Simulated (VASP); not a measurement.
Here is a VASP 6.6.1 calculation.

Contents of INCAR:

```
PREC     = Accurate       # precision mode
ENCUT    = 500            # plane-wave cutoff, eV
EDIFF    = 1E-6           # SCF threshold, eV
ISMEAR   = 0              # smearing method
SIGMA    = 0.05           # smearing width, eV
LREAL    = F              # projectors in reciprocal space
LASPH    = T              # aspherical terms in the spheres
NELM     = 120            # most SCF steps
ALGO     = Normal         # electronic algorithm
ISIF     = 2              # what is computed and relaxed
LWAVE    = F              # write WAVECAR
LCHARG   = F              # write CHGCAR
GGA      = PE             # functional
NBANDS   = 23             # bands
GGA_COMPAT= F
```

Contents of KPOINTS:

```
regular mesh
0
Gamma
  4 4 4
```

The input POSCAR:

```
SiPb2
1.0
    0.0000000000      3.5958657662      3.5958657662
    3.5958657662      0.0000000000      3.5958657662
    3.5958657662      3.5958657662      0.0000000000
Si Pb
1 2
Direct
    0.0000000000      0.0000000000      0.0000000000
    0.2500000000      0.2500000000      0.2500000000
    0.7500000000      0.7500000000      0.7500000000
```

Potentials or basis: VASP PAW PBE potentials, release 64 (Si, Pb_d).

The run is started by

```console
$ cat potpaw_PBE.64/Si/POTCAR potpaw_PBE.64/Pb_d/POTCAR > POTCAR
$ mpirun -np 1 vasp_std > vasp.out
```

**Question.** What does it give for the band gap on the k mesh?

**Answer.** Zero (bands 16 and 17 overlap by 0.59 eV).

**Question.** Predict the pressure.

**Answer.** 0.0 GPa.

Caveat: the k points lie up to 0.38 Å⁻¹ apart, too coarse for converged energies and pressures of a metal; spin-orbit coupling is left out, which moves the levels of the heavy elements.

The PBE single point behind this (3 atoms in its input) took 22 s of wall time on one MPI rank of Intel Xeon (Emerald Rapids). The host was shared with other jobs, which can slow a run.
